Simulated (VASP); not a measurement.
HfSc, 2 atoms in the cell. Symmetry: P-6m2, No. 187, hexagonal system. Conventional cell: a = 3.240 Å, b = 3.240 Å, c = 5.104 Å, α = 90.00°, β = 90.00°, γ = 120.00°. Hf (site symmetry -6m2) has 6 Sc at 3.16 Å and 6 Hf at 3.24 Å within 4.2 Å. Sc (site symmetry -6m2) has 6 Hf at 3.16 Å and 6 Sc at 3.24 Å within 4.2 Å. 

| Property | Result |
| --- | --- |
| Program | VASP 6.6.1 |
| Task | single point |
| Functional | LDA |
| Potentials or basis | VASP PAW LDA potentials, release 64 (Hf_pv, Sc_sv) |
| Cutoff | 520 eV |
| k mesh | 10 × 10 × 6 |
| Occupations | fermi-dirac, width 0.03 eV |
| Spin | collinear spin |
| Starting moments | [0.2, 0.2] μB |
| Fixed moment | 0.4 μB |
| Dipole correction | no |
| Further INCAR settings | ALGO = Normal; EDIFF = 1e-07; NBANDS = 22 |

Potentials or basis: VASP PAW LDA potentials, release 64 (Hf_pv, Sc_sv).

Launch:

```bash
$ cat potpaw_LDA.64/Hf_pv/POTCAR potpaw_LDA.64/Sc_sv/POTCAR > POTCAR
$ mpirun -np 1 vasp_std > vasp.out
```

Hardware: 1 thread of AMD EPYC 7R13 Processor (Zen 3), on a shared host.

Estimate the wall time of this run.

Wall time 81 s on 1 thread of AMD EPYC 7R13 Processor (Zen 3), on a shared host, peak memory 0.19 GiB. Counts: scf iterations 15, k points 56.
